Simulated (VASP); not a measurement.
# Pd (Pm-3n) in VASP: relaxation of cell and atoms with PBE

Aim: the relaxation of cell and atoms of Pd with PBE.

Everything below comes from runs of VASP 6.6.1. Logs are shortened: lines on timing, memory, paths and dates and some standing lists are left out, and cuts for length are marked.

## 1. The cell of the first run

It takes space group Pm-3n (No. 223, cubic). The conventional cell has a = 4.901 Å, b = 4.901 Å, c = 4.901 Å, α = 90.00°, β = 90.00°, γ = 90.00°. Pd (site symmetry m-3) has 12 Pd at 2.74 Å within 3.6 Å. Pd (site symmetry -4m2) has 14 Pd at 2.45 to 3.00 Å within 3.2 Å.

## 2. Relaxation of cell and atoms, PBE

Input file INCAR:

```
  ALGO = Normal
  EDIFF = 1E-7
  EDIFFG = -0.01
  ENCUT = 630
  GGA = PE
  GGA_COMPAT = False
  IBRION = 2
  ISIF = 3
  ISMEAR = -1
  LASPH = True
  LCHARG = False
  LREAL = False
  LWAVE = False
  NELM = 120
  NELMIN = 4
  NSW = 80
  PREC = Accurate
  SIGMA = 0.1
```

Input file KPOINTS:

```
k-points
0
Gamma
  5 5 5
```

Input file POSCAR:

```
Pd
1.0
    4.9008408999      0.0000000000      0.0000000000
    0.0000000000      4.9008408999      0.0000000000
    0.0000000000      0.0000000000      4.9008408999
Pd
8
Direct
    0.0000000000      0.0000000000      0.0000000000
    0.5000000000      0.5000000000      0.5000000000
    0.2500000000      0.0000000000      0.5000000000
    0.7500000000      0.0000000000      0.5000000000
    0.5000000000      0.2500000000      0.0000000000
    0.5000000000      0.7500000000      0.0000000000
    0.0000000000      0.5000000000      0.2500000000
    0.0000000000      0.5000000000      0.7500000000
```

Potentials or basis: VASP PAW PBE potentials, release 64 (Pd_sv_GW).

The run is started by

```sh
cat potpaw_PBE.64/Pd_sv_GW/POTCAR > POTCAR
mpirun -np 1 vasp_std > vasp.out
```

OUTCAR:

```text
EDIFF = 1E-7
   EDIFFG = -0.01
   ENCUT = 630
   GGA = PE
   IBRION = 2
   ISIF = 3
   ISMEAR = -1
   LASPH = True
   LREAL = False
   NELM = 120
   NELMIN = 4
   NSW = 80
   PREC = Accurate

 ion  position               nearest neighbor table
   1  0.000  0.000  0.000-
   2  0.500  0.500  0.500-
   3  0.250  0.000  0.500-   4 2.45   4 2.45
   4  0.750  0.000  0.500-   3 2.45   3 2.45
   5  0.500  0.250  0.000-   6 2.45   6 2.45
   6  0.500  0.750  0.000-   5 2.45   5 2.45
   7  0.000  0.500  0.250-   8 2.45   8 2.45
   8  0.000  0.500  0.750-   7 2.45   7 2.45

  LATTYP: Found a simple cubic cell.
 ALAT       =     4.9008408999

  Lattice vectors:

 A1 = (   4.9008408999,   0.0000000000,   0.0000000000)
 A2 = (   0.0000000000,   4.9008408999,   0.0000000000)
 A3 = (   0.0000000000,   0.0000000000,   4.9008408999)

Analysis of symmetry for initial positions (statically):
=====================================================================
 Subroutine PRICEL returns:
 Original cell was already a primitive cell.

 Routine SETGRP: Setting up the symmetry group for a
 simple cubic supercell.

 Subroutine GETGRP returns: Found 48 space group operations
 (whereof 24 operations were pure point group operations)
 out of a pool of 48 trial point group operations.

The static configuration has the point symmetry T_h .
 The point group associated with its full space group is O_h .

Analysis of symmetry for dynamics (positions and initial velocities):
=====================================================================
 Subroutine PRICEL returns:
 Original cell was already a primitive cell.

 Routine SETGRP: Setting up the symmetry group for a
 simple cubic supercell.

 Subroutine GETGRP returns: Found 48 space group operations
 (whereof 24 operations were pure point group operations)
 out of a pool of 48 trial point group operations.

The dynamic configuration has the point symmetry T_h .
 The point group associated with its full space group is O_h .

 Subroutine INISYM returns: Found 48 space group operations
 (whereof 24 operations are pure point group operations),
 and found     1 'primitive' translations

----------------------------------------------------------------------------------------

                                     Primitive cell

  volume of cell :     117.7096

  direct lattice vectors                    reciprocal lattice vectors
     4.900840900  0.000000000  0.000000000     0.204046616  0.000000000  0.000000000
     0.000000000  4.900840900  0.000000000     0.000000000  0.204046616  0.000000000
     0.000000000  0.000000000  4.900840900     0.000000000  0.000000000  0.204046616

  length of vectors
     4.900840900  4.900840900  4.900840900     0.204046616  0.204046616  0.204046616

  position of ions in fractional coordinates (direct lattice)
     0.000000000  0.000000000  0.000000000
     0.500000000  0.500000000  0.500000000
     0.250000000  0.000000000  0.500000000
     0.750000000  0.000000000  0.500000000
     0.500000000  0.250000000  0.000000000
     0.500000000  0.750000000  0.000000000
     0.000000000  0.500000000  0.250000000
     0.000000000  0.500000000  0.750000000

  ion indices of the primitive-cell ions
   primitive index   ion index
                 1           1
                 2           2
                 3           3
                 4           4
                 5           5
                 6           6
                 7           7
                 8           8

----------------------------------------------------------------------------------------

 KPOINTS: k-points

Automatic generation of k-mesh.
 Grid dimensions read from file:
 generate k-points for:    5    5    5

 Generating k-lattice:

  Cartesian coordinates                     Fractional coordinates (reciprocal lattice)
     0.040809323  0.000000000  0.000000000     0.200000000  0.000000000  0.000000000
     0.000000000  0.040809323  0.000000000     0.000000000  0.200000000  0.000000000
     0.000000000  0.000000000  0.040809323     0.000000000  0.000000000  0.200000000

  Length of vectors
     0.040809323  0.040809323  0.040809323

  Shift w.r.t. Gamma in fractional coordinates (k-lattice)
     0.000000000  0.000000000  0.000000000

 Subroutine IBZKPT returns following result:
 ===========================================

 Found     10 irreducible k-points:

 Following reciprocal coordinates:
            Coordinates               Weight
  0.000000  0.000000  0.000000      1.000000
  0.200000  0.000000  0.000000      6.000000
  0.400000  0.000000  0.000000      6.000000
  0.200000  0.200000  0.000000     12.000000
  0.400000  0.200000  0.000000     24.000000
  0.400000  0.400000  0.000000     12.000000
  0.200000  0.200000  0.200000      8.000000
  0.400000  0.200000  0.200000     24.000000
  0.400000  0.400000  0.200000     24.000000
  0.400000  0.400000  0.400000      8.000000
   k-points           NKPTS =     10   k-points in BZ     NKDIM =     10   number of bands    NBANDS=     86
   number of dos      NEDOS =    301   number of ions     NIONS =      8
   total plane-waves  NPLWV =  64000
   dimension x,y,z NGX =    40 NGY =   40 NGZ =   40
   dimension x,y,z NGXF=    80 NGYF=   80 NGZF=   80
   ions per type =               8
   NGX,Y,Z   is equivalent  to a cutoff of  13.57, 13.57, 13.57 a.u.
   NGXF,Y,Z  is equivalent  to a cutoff of  27.14, 27.14, 27.14 a.u.
 SYSTEM =  unknown system
   PREC   = accura    normal or accurate (medium, high low for compatibility)
   ISTART =      0    job   : 0-new  1-cont  2-samecut
   ICHARG =      2    charge: 1-file 2-atom 10-const
   ISPIN  =      1    spin polarized calculation?
   LNONCOLLINEAR =      F non collinear calculations
   LSORBIT =      F    spin-orbit coupling
   LASPH  =      T    aspherical Exc in radial PAW
   ENCUT  =  630.0 eV  46.30 Ry    6.80 a.u.  10.03 10.03 10.03*2*pi/ulx,y,z
   NELM   =    120;   NELMIN=  4; NELMDL= -5     # of ELM steps
   EDIFF  = 0.1E-06   stopping-criterion for ELM
   LREAL  =      F    real-space projection
   EDIFFG = -.1E-01   stopping-criterion for IOM
   NSW    =     80    number of steps for IOM
   IBRION =      2    ionic relax: 0-MD 1-quasi-New 2-CG
   NFREE  =      1    steps in history (QN), initial steepest desc. (CG)
   ISIF   =      3    stress and relaxation
   ISYM   =      2    0-nonsym 1-usesym 2-fastsym
   POTIM  = 0.5000    time-step for ionic-motion
   TEBEG  =    0.0;   TEEND  =   0.0 temperature during run
   PSTRESS=    0.0 pullay stress
   NELECT =     144.0000    total number of electrons
   NUPDOWN=      -1.0000    fix difference up-down
   EMIN   =  10.00;   EMAX   =-10.00  energy-range for DOS
   EFERMI =   0.00;   METHOD = LEGACY
   ISMEAR =    -1;   SIGMA  =   0.10  broadening in eV -4-tet -1-fermi 0-gaus
   EFERMI_NEDOS =   21; number of points for ismear=-14 and -15
   IALGO  =     38    algorithm
   IMIX   =      4    mixing-type and parameters
     AMIX     =   0.40;   BMIX     =  1.00
     AMIX_MAG =   1.60;   BMIX_MAG =  1.00
  volume/ion in A,a.u.               =      14.71        99.29
  Fermi-wavevector in a.u.,A,eV,Ry     =   1.750888  3.308699 41.710145  3.065609
  Thomas-Fermi vector in A             =   2.821520
   LORBIT       =      0    0 simple, 1 ext, 2 COOP (PROOUT), +10 PAW based schemes
   GGA     = PE    functional components
   LHFCALC =     F    Hartree Fock is set to
   AEXX    =    0.0000 exact exchange contribution
   IVDW    =     0    specifies the selected vdW correction
   LEPSILON=     F    determine dielectric tensor
   LRPA    =     F    only Hartree local field effects (RPA)
 conjugate gradient relaxation of ions
 non-spin polarized calculation
  energy-cutoff  :      630.00
  volume of cell :      117.71
 maximum number of plane-waves:      4248
   NGX = 21   NGY = 21   NGZ = 21

--------------------------------------- Ionic step        1  -------------------------------------------

 number of electron     144.0000086 magnetization

 Free energy of the ion-electron system (eV)
  ---------------------------------------------------
  ext. energy  EPLUGINS =         0.00000000
  ---------------------------------------------------
  free energy    TOTEN  =       -29.02270242 eV

  energy without entropy =      -28.60494708  energy(sigma->0) =      -28.81382475

------------------------ aborting loop because EDIFF is reached ----------------------------------------

  FORCE on cell =-STRESS in cart. coord.  units (eV):
  Direction    XX          YY          ZZ          XY          YZ          ZX
  --------------------------------------------------------------------------------------
  -------------------------------------------------------------------------------------
  Total        9.4672489      9.4672489      9.4672489      0.0000000     -0.0000000     -0.0000000
  in kB      128.8613170    128.8613170    128.8613170      0.0000000     -0.0000000     -0.0000000
  external PRESSURE =     128.8613170 kB  Pullay stress =       0.0000000 kB
[... 111 lines left out ...]
  energy  without entropy=      -28.8630905569  energy(sigma->0) =      -29.09027024

--------------------------------------- Ionic step        4  -------------------------------------------

 number of electron     143.9999867 magnetization

 Free energy of the ion-electron system (eV)
  ---------------------------------------------------
  ext. energy  EPLUGINS =         0.00000000
  ---------------------------------------------------
  free energy    TOTEN  =       -29.31767266 eV

  energy without entropy =      -28.86424272  energy(sigma->0) =      -29.09095769

 E-fermi :   7.6025     XC(G=0): -13.0903

 val. band max:        7.5556316532   @ k =   0.4000   0.0000   0.0000
 cond. band min:       7.6129528332   @ k =   0.4000   0.0000   0.0000
 fundamental gap:      0.0573211800
 Fermi energy:         7.6025402419

 k-point     1 :       0.0000    0.0000    0.0000
  band No.  band energies     occupation
      1     -76.3607      2.00000
      2     -76.3324      2.00000
      3     -76.3272      2.00000
      4     -76.3272      2.00000
      5     -76.3105      2.00000
      6     -76.2684      2.00000
[... 859 lines left out ...]
     83      19.0333      0.00000
     84      19.6651      0.00000
 [bands above 84 left out]

------------------------ aborting loop because EDIFF is reached ----------------------------------------

  FORCE on cell =-STRESS in cart. coord.  units (eV):
  Direction    XX          YY          ZZ          XY          YZ          ZX
  --------------------------------------------------------------------------------------
  -------------------------------------------------------------------------------------
  Total       -0.0170252     -0.0170252     -0.0170252      0.0000000      0.0000000      0.0000000
  in kB       -0.2172506     -0.2172506     -0.2172506      0.0000000      0.0000000      0.0000000
  external PRESSURE =      -0.2172506 kB  Pullay stress =       0.0000000 kB
[... 23 lines left out ...]
  FREE ENERGIE OF THE ION-ELECTRON SYSTEM (eV)
  ---------------------------------------------------
  free  energy   TOTEN  =       -29.3176726565 eV

  energy  without entropy=      -28.8642427158  energy(sigma->0) =      -29.09095769

 reached required accuracy - stopping structural energy minimisation
```

Run time: 17 min. Hardware: 1 thread of Intel Xeon Platinum 8259CL at 2.50GHz (Skylake/Cascade Lake), shared host; peak memory 0.32 GiB.

What came out:

| Quantity | Value |
| --- | --- |
| Free energy | -29.3177 eV |
| Relaxed volume | 15.69 Å³/atom |
| Relaxed cell | a = 5.007 Å, b = 5.007 Å, c = 5.007 Å, α = 90.00°, β = 90.00°, γ = 90.00° |
| Space group after relaxing (to 0.1 Å) | Pm-3n (No. 223) |
| Energy gained by relaxing | 36.9 meV/atom |
| Ionic steps | 4 |
| Pressure after relaxing | 0.0 GPa |
| Band gap on the k mesh | zero (bands 72 and 73 overlap by 0.23 eV) |

The path:
```csv
step,energy change (eV),largest force (eV/Å),pressure (GPa),volume (Å³)
1,0.0000,0.0000,12.89,117.71
2,0.3301,0.0000,-13.36,139.04
3,-0.2947,0.0000,-0.32,125.77
4,-0.2950,0.0000,-0.02,125.56
```

Final structure:
```xyz
8
Lattice="5.0074 0.0000 0.0000 0.0000 5.0074 0.0000 0.0000 0.0000 5.0074" Properties=species:S:1:pos:R:3 pbc="T T T"
Pd    0.0000    0.0000    0.0000
Pd    2.5037    2.5037    2.5037
Pd    1.2519    0.0000    2.5037
Pd    3.7556    0.0000    2.5037
Pd    2.5037    1.2519    0.0000
Pd    2.5037    3.7556    0.0000
Pd    0.0000    2.5037    1.2519
Pd    0.0000    2.5037    3.7556
```

Levels at points of the mesh, in eV from the Fermi level:
| k point | band 68 | band 69 | band 70 | band 71 | band 72 | band 73 | band 74 | band 75 | band 76 | band 77 |
| --- | --- | --- | --- | --- | --- | --- | --- | --- | --- | --- |
| (0.00, 0.00, 0.00) | -0.25 | -0.25 | -0.25 | 0.01 | 0.01 | 0.01 | 2.41 | 2.41 | 2.41 | 3.92 |

The gap in the log of VASP goes by the Fermi energy; the results here count the filled bands.